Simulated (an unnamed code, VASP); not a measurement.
## Two plane-wave programs on MnSi

Contents of INCAR:

```
ALGO     = Normal         # electronic algorithm
EDIFF    = 1E-6           # SCF threshold, eV
ENCUT    = 520            # plane-wave cutoff, eV
GGA      = PE             # functional
ISIF     = 2              # what is computed and relaxed
ISMEAR   = 0              # smearing method
ISPIN    = 2              # spin polarisation
LASPH    = T              # aspherical terms in the spheres
LCHARG   = F              # write CHGCAR
LMAXMIX  = 4              # l up to which the mixer works
LORBIT   = 11             # projections on sites
LREAL    = F              # projectors in reciprocal space
LWAVE    = F              # write WAVECAR
MAGMOM   = 1.09 1.09 1.09 1.09 0 0 0 0 # initial moments
NBANDS   = 48             # bands
NELM     = 150            # most SCF steps
PREC     = Accurate       # precision mode
SIGMA    = 0.2            # smearing width, eV
```

File KPOINTS:

```
k-points
0
Gamma
  6 6 6
```

POSCAR

```
MnSi
1.0
    4.5175781726      0.0000000000      0.0000000000
    0.0000000000      4.5175781726      0.0000000000
    0.0000000000      0.0000000000      4.5175781726
Mn Si
4 4
Direct
    0.1364403843      0.1364403843      0.1364403843
    0.3635596157      0.8635596157      0.6364403843
    0.6364403843      0.3635596157      0.8635596157
    0.8635596157      0.6364403843      0.3635596157
    0.8452910460      0.8452910460      0.8452910460
    0.6547089540      0.1547089540      0.3452910460
    0.3452910460      0.6547089540      0.1547089540
    0.1547089540      0.3452910460      0.6547089540
```

Input for the unnamed code:

```yaml
crystal:
  lattice:
    - [4.5175781726, 0.0, 0.0]
    - [0.0, 4.5175781726, 0.0]
    - [0.0, 0.0, 4.5175781726]
  atoms:
    - { symbol: Mn, position: [0.1364403843, 0.1364403843, 0.1364403843], spin: 1.09 }
    - { symbol: Mn, position: [0.3635596157, 0.8635596157, 0.6364403843], spin: 1.09 }
    - { symbol: Mn, position: [0.6364403843, 0.3635596157, 0.8635596157], spin: 1.09 }
    - { symbol: Mn, position: [0.8635596157, 0.6364403843, 0.3635596157], spin: 1.09 }
    - { symbol: Si, position: [0.845291046, 0.845291046, 0.845291046] }
    - { symbol: Si, position: [0.654708954, 0.154708954, 0.345291046] }
    - { symbol: Si, position: [0.345291046, 0.654708954, 0.154708954] }
    - { symbol: Si, position: [0.154708954, 0.345291046, 0.654708954] }
basis:
  ecutwfc: 420
kpoints:
  mp_grid: { grid: [6, 6, 6] }
hamiltonian:
  xc: pbe
scf:
  occupations: { method: gaussian, width: 0.2 }
  lower_state_search: "off"
output:
  forces: true
  stress: true
  eigenvalues: true
  populations: true
magnetization:
  spin_polarized: true
```

Alike in both runs: task single point; functional PBE; k mesh 6 × 6 × 6; occupations gaussian, width 0.2 eV; collinear spin.

|  | VASP | unnamed code |
| --- | --- | --- |
| version | VASP 6.6.1 | unnamed code |
| potentials or method | VASP PAW PBE potentials, release 64 (Mn_pv, Si) | scalar-relativistic, plane waves, PAW |
| plane-wave cutoff (eV) | 520 | 420 |
| valence electrons in the cell | 68 | 76 |

The unnamed code gave:

```
gap on the k mesh at the Fermi level (eV)                     : none
pressure (GPa)                                                : -0.1
rms of the force components (eV/Å)                            : 0.008
net moment per atom (μB)                                      : 0.47
size of the moment on the site where the two differ most (μB) : 0.95
```

Q: Estimate VASP's values.

A: gap on the k mesh at the Fermi level (eV): none; pressure (GPa): -0.1; rms of the force components (eV/Å): 0.011; net moment per atom (μB): 0.47; size of the moment on the site where the two differ most (μB): 1.00.

Site moments also hang on the region over which each program counts them. Atom by atom the forces differ by 0.006 eV/Å (rms over components). A gap of «none» marks a metal or a gap that the smearing closes. VASP's potentials hold 68 valence electrons a cell and the unnamed code's 76, so a difference there can come from the potentials and not from the codes.

How long it took:

- unnamed code: 15 s of wall time on 1 thread of an Intel Xeon 6975P-C (Granite Rapids), started by `dft run input.yaml --threads 1 --pin off --max-ram 2560MiB --backend cpu --events-out ev --progress --plain --runs-dir out`.

Each time is that of a single run on a host shared with other jobs, which can slow it. A run may also have computed things that aren't shown. The unnamed code was a development build. These times show the scale of the cost.
